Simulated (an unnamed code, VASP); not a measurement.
**Two plane-wave programs on Cr**

```
Cr
1.0
     0.00000    2.72891    2.72891
     2.72891    0.00000    2.72891
     2.72891    2.72891    0.00000
Cr
2
Direct
  0.12500 0.12500 0.12500
  0.87500 0.87500 0.87500
```

Alike in both runs: task single point; functional RPBE; k mesh 11 × 11 × 11; occupations fermi-dirac, width 0.05 eV; collinear spin.

|  | VASP | unnamed code |
| --- | --- | --- |
| version | VASP 6.6.1 | unnamed code |
| potentials or method | VASP PAW PBE potentials, release 64 (Cr_pv) | plane waves (420 eV) with PAW, scalar-relativistic |
| plane-wave cutoff (eV) | 520 | 420 |
| valence electrons in the cell | 24 | 28 |

```csv
,VASP,unnamed code,unnamed code less VASP
pressure (GPa),2.6,2.4,-0.19
net moment per atom (μB),0.00,0.00,0.000
size of the moment on the site where the two differ most (μB),3.02,2.78,-0.243
```

VASP's potentials were made for PBE, not for RPBE. Site moments also hang on the region over which each program counts them. VASP's potentials hold 24 valence electrons a cell and the unnamed code's 28, so a difference there can come from the potentials and not from the codes.

How long it took:

|  | VASP | unnamed code |
| --- | --- | --- |
| wall time | not given | 7.6 s |
| run on | 1 core | 2 threads |
| processor | AMD EPYC 9R45 (Zen 5) | Arm Neoverse V2 |
| launch command | `mpirun -np 1 vasp_std > vasp.out` | not recorded |

Each run was timed once on a shared host, so it is rough. A run may also have computed things that aren't shown. The unnamed code was a development build.
